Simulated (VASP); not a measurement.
Si:

```
Si
1.0
     2.19274   -3.77092    0.00000
     2.19274    3.77092    0.00000
     0.00000    0.00000    6.16945
Si
6
Direct
  0.50000 0.50000 0.25000
  0.50000 0.50000 0.75000
  0.30325 0.09165 0.00000
  0.69675 0.90835 0.00000
  0.09165 0.30325 0.50000
  0.90835 0.69675 0.50000
```

The cell was generated, and may not be a known phase.

```yaml
Program: VASP 6.6.1
Task: relaxation of cell and atoms
Functional: PBE
Potentials_or_basis: VASP PAW PBE potentials, release 64 (Si)
Cutoff: 500 eV
k_mesh: 4 × 4 × 4
Occupations: gaussian, width 0.1 eV
Spin: no spin polarisation
```

At the start: pressure 27.7 GPa; volume 17.00 Å³/atom.

Where does the relaxation end?

Over 11 steps the energy falls by 370.2 meV/atom and the volume is 21.48 Å³/atom (+26.3 %); space group Cccm (No. 66, to 0.1 Å) before and after.

Step by step:
```csv
step,energy change (eV),largest force (eV/Å),pressure (GPa),volume (Å³)
1,0.0000,1.6358,27.65,102.03
2,-0.7428,1.8954,-9.45,151.65
3,-1.8497,0.9588,0.26,125.80
4,-1.8503,0.9277,0.60,125.29
5,-2.0709,0.6437,-0.28,128.10
6,-2.1790,0.2938,-1.41,132.17
7,-2.1796,0.2971,-1.33,131.85
8,-2.2174,0.1546,0.41,128.50
9,-2.2174,0.1536,0.48,128.38
10,-2.2193,0.0660,-0.26,129.21
11,-2.2210,0.0280,0.03,128.87
```

Final structure:
```
Si
1.0
     2.19567   -4.12927    0.00000
     2.19567    4.12927    0.00000
     0.00000    0.00000    7.10703
Si
6
Direct
  0.50000 0.50000 0.25000
  0.50000 0.50000 0.75000
  0.31704 0.10554 0.00000
  0.68296 0.89446 0.00000
  0.10554 0.31704 0.50000
  0.89446 0.68296 0.50000
```

Caveat: the k points lie up to 0.41 Å⁻¹ apart in the final cell; the volume moved by over 15 % at a fixed basis, so the end points are rough.

The PBE cell relaxation behind this (6 atoms in its input) took 4.2 min on one MPI rank of Intel Xeon 8481C. Command: `mpirun -np 1 vasp_std > vasp.out`. The host was shared with other jobs.
